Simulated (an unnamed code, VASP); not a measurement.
**LiMg3Cl6 in VASP and in the unnamed code**

```
Li Mg Cl
1.0
     6.01804    0.00000    0.00000
    -3.00902    5.21178    0.00000
     0.00000    0.00000    5.54594
Li Mg Cl
1 3 6
Direct
  0.00000 0.00000 0.00000
  0.33333 0.66667 0.00000
  0.66667 0.33333 0.00000
  0.00000 0.00000 0.50000
  0.33340 0.00000 0.25000
  0.00000 0.33340 0.25000
  0.66660 0.66660 0.25000
  0.00000 0.66660 0.75000
  0.66660 0.00000 0.75000
  0.33340 0.33340 0.75000
```

Alike in both runs: task relaxation of cell and atoms; functional PBE; k mesh 3 × 3 × 4; occupations gaussian, width 0.1 eV; no spin polarisation.

|  | VASP | unnamed code |
| --- | --- | --- |
| version | VASP 6.6.1 | unnamed code |
| potentials or method | VASP PAW PBE potentials, release 64 (Li_sv, Mg, Cl), cutoff 600 eV | scalar-relativistic, plane waves, PAW |
| valence electrons in the cell | 51 | 75 |

```csv
,VASP,unnamed code,unnamed code less VASP
"gap on the k mesh at the Fermi level, each at its own relaxed structure (eV)",none,none,-
relaxed volume (Å³/atom),24.02,24.02,-0.003
relaxed cell length with the largest relative difference (Å),6.815,6.786,-0.0291
```

A gap of «none» marks a metal or a gap that the smearing closes. VASP's potentials hold 51 valence electrons a cell and the unnamed code's 75, so a difference there can come from the potentials and not from the codes.

The k mesh is coarse, so the values compare programs but aren't converged. Noted on VASP's run: the cutoff is short for stress, so the pressure is rough; the volume moved by over 15 %.

Wall times: PBE cell relaxation in the unnamed code, 1.9 min on one thread of Arm Neoverse N1. The hosts were shared with other jobs. The unnamed code was a development build.
